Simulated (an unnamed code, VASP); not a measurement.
**CdGeAs2: VASP beside the unnamed code**

Contents of INCAR:

```
  PREC = Accurate
  ENCUT = 600
  EDIFF = 1E-6
  ISMEAR = 0
  SIGMA = 0.1
  LREAL = False
  LASPH = True
  NELM = 100
  ALGO = Normal
  ISIF = 3
  LWAVE = False
  LCHARG = False
  GGA = PE
  IBRION = 2
  NSW = 80
  EDIFFG = -0.01
```

Contents of KPOINTS:

```
Automatic mesh
0
Gamma
  10 10 8
```

The input POSCAR:

```
CdGeAs2
1.0
    4.2090815489      0.0000000000      0.0000000000
    0.0000000000      4.2090815489      0.0000000000
    0.0000000000      0.0000000000      5.9997409577
Cd Ge As
1 1 2
Direct
    0.0000000000      0.0000000000      0.5000000000
    0.5000000000      0.5000000000      0.0000000000
    0.5000000000      0.0000000000      0.7692714417
    0.0000000000      0.5000000000      0.2307285583
```

Input for the unnamed code:

```yaml
crystal:
  lattice:
    - [4.2090815489, 0.0, 0.0]
    - [0.0, 4.2090815489, 0.0]
    - [0.0, 0.0, 5.9997409577]
  atoms:
    - { symbol: Cd, position: [0.0, 0.0, 0.5] }
    - { symbol: Ge, position: [0.5, 0.5, 0.0] }
    - { symbol: As, position: [0.5, 0.0, 0.7692714417] }
    - { symbol: As, position: [0.0, 0.5, 0.2307285583] }
basis:
  ecutwfc: 420
kpoints:
  mp_grid: { grid: [10, 10, 8] }
hamiltonian:
  xc: pbe
scf:
  occupations: { method: gaussian, width: 0.1 }
output:
  forces: true
  stress: true
  eigenvalues: true
relax:
  adjacent_minimum: "off"
  f_tol: 0.01
  max_steps: 60
  cell: { stress_tol: 0.1 }
```

Alike in both runs: task relaxation of cell and atoms; functional PBE; k mesh 10 × 10 × 8; occupations gaussian, width 0.1 eV; no spin polarisation.

|  | VASP | unnamed code |
| --- | --- | --- |
| version | VASP 6.6.1 | unnamed code |
| potentials or method | VASP PAW PBE potentials, release 64 (Cd, Ge_d, As), cutoff 600 eV | scalar-relativistic, plane waves, PAW |
| valence electrons in the cell | 36 | 64 |

|  | VASP | unnamed code | unnamed code less VASP |
| --- | --- | --- | --- |
| gap on the k mesh at the Fermi level, each at its own relaxed structure (eV) | none | none | - |
| relaxed volume (Å³/atom) | 26.52 | 26.44 | -0.074 |
| relaxed cell length with the largest relative difference (Å) | 6.194 | 6.167 | -0.0274 |

A gap of «none» marks a metal or a gap that the smearing closes. VASP's potentials hold 36 valence electrons a cell and the unnamed code's 64, so a difference there can come from the potentials and not from the codes.

How long it took:

|  | VASP | unnamed code |
| --- | --- | --- |
| wall time | not given | 97 s |
| run on | 1 core | 1 thread |
| processor | AMD EPYC 7R43 (Zen 3) | Intel Xeon 6975P-C (Granite Rapids) |
| launch command | `mpirun -np 1 vasp_std > vasp.out` | `dft run input.yaml --threads 1 --pin off --max-ram 2560MiB --backend cpu --events-out ev --progress --plain --runs-dir out` |

Each run was timed once on a host shared with other jobs, which can slow it. The unnamed code's time covers its whole relaxation, of 5 steps. The unnamed code was a development build. These times show the scale of the cost.
